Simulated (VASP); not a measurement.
Set up this calculation in VASP 6.6.1, as the native input.

| Item | Value |
| --- | --- |
| Task | single point |
| Functional | PBE |
| Potentials or basis | VASP PAW PBE potentials, release 64 (As, Fe, K_sv) |
| Cutoff | 520 eV |
| k mesh | 8 × 8 × 8 |
| Occupations | fermi-dirac, width 0.05 eV |
| Spin | collinear spin, ferromagnetic start |
| Starting moments | [0.0, 0.0, 3.8, 0.0] μB |
| Fixed moment | 3.8 μB |
| Dipole correction | no |
| Further INCAR settings | ALGO = Normal; EDIFF = 1e-07; NBANDS = 26 |

The structure of KFeAs2 lies in POSCAR:

```
KFeAs2
1.0
   -1.9803680000      1.9803680000      6.3830190000
    1.9803680000     -1.9803680000      6.3830190000
    1.9803680000      1.9803680000     -6.3830190000
As Fe K
2 1 1
Direct
    0.3307380000      0.3307380000      0.0000000000
    0.6692620000      0.6692620000      0.0000000000
    0.2500000000      0.7500000000      0.5000000000
    0.0000000000      0.0000000000      0.0000000000
```

The input as run:

INCAR

```
SYSTEM = KFeAs2
  PREC = Accurate
  ENCUT = 520
  EDIFF = 1E-7
  ISMEAR = -1
  SIGMA = 0.05
  LREAL = .FALSE.
  LASPH = .TRUE.
  NELM = 150
  ALGO = Normal
  ISIF = 2
  LWAVE = .FALSE.
  LCHARG = .FALSE.
  ISPIN = 2
  MAGMOM = 0 0 3.8 0
  LORBIT = 11
  NUPDOWN = 3.8
  LMAXMIX = 4
  GGA = PE
  NBANDS = 26
```

KPOINTS

```
regular mesh
0
G
  8 8 8
  0 0 0
```

Potentials or basis: VASP PAW PBE potentials, release 64 (As, Fe, K_sv).

Launch:

```console
$ cat potpaw_PBE.64/As/POTCAR potpaw_PBE.64/Fe/POTCAR potpaw_PBE.64/K_sv/POTCAR > POTCAR
$ mpirun -np 1 vasp_std > vasp.out
```

It gave:

```json
{
  "Pressure": "4.9 GPa",
  "Largest force": "0.519 eV/Å",
  "Net moment": "3.80 μB per cell",
  "Site moments": "As +0.20; Fe +2.55; K +0.02 μB",
  "Valence electrons inside the program's atomic spheres": "As 2.79; Fe 7.38; K 7.57"
}
```

Caveat: the stress differs along the axes, from 1 to 7 GPa; the total moment is fixed, so each spin has its own Fermi level and the state may be an excited one; a cell with one magnetic atom can't hold antiferromagnetic order, which such compounds often take.

Wall time 10 min on 1 thread of AMD EPYC 9R45 (Zen 5), on a shared host, peak memory 0.64 GiB.
